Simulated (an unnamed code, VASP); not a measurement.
**Ga2SnO2 in VASP and in the unnamed code**

```
Ga Sn O
1.0
    -1.79734    1.79734    6.43869
     1.79734   -1.79734    6.43869
     1.79734    1.79734   -6.43869
Ga Sn O
2 1 2
Direct
  0.32329 0.32329 0.00000
  0.67671 0.67671 0.00000
  0.00000 0.00000 0.00000
  0.75000 0.25000 0.50000
  0.25000 0.75000 0.50000
```

Alike in both runs: functional PBE; k mesh 5 × 5 × 5; occupations gaussian, width 0.15 eV; no spin polarisation.

The unnamed code relaxed the structure, and its values are those at the end. VASP's run is a single point on that final structure, the one shown.

|  | VASP | unnamed code |
| --- | --- | --- |
| version | VASP 6.6.1 | unnamed code |
| potentials or method | VASP PAW PBE potentials, release 64 (Ga_d, Sn_d, O) | scalar-relativistic, plane waves, PAW |
| plane-wave cutoff (eV) | 520 | 420 |
| valence electrons in the cell | 52 | 52 |

VASP gave:

| Quantity | Value |
| --- | --- |
| gap on the k mesh at the Fermi level (eV) | none |
| pressure (GPa) | 0.2 |
| rms of the force components (eV/Å) | 0.018 |

What did the unnamed code give for the same quantities?

gap on the k mesh at the Fermi level (eV): none; pressure (GPa): -0.2; rms of the force components (eV/Å): 0.012.

A gap of «none» marks a metal or a gap that the smearing closes.

The k mesh is coarse, so the values compare programs but aren't converged.

How long it took:

|  | VASP | unnamed code |
| --- | --- | --- |
| wall time | not given | 18 s |
| run on | 1 core | 1 thread |
| processor | Intel Xeon 8259CL | Intel Xeon Platinum 8259CL (Skylake/Cascade Lake) |
| launch command | `mpirun -np 1 vasp_std > vasp.out` | `dft run input.yaml --threads 1 --pin off --max-ram 2560MiB --backend cpu --events-out ev --progress --plain --runs-dir out` |

Each time is that of a single run on a host shared with other jobs, which can slow it. The unnamed code's time covers its whole relaxation, of 5 steps. The unnamed code was a development build.
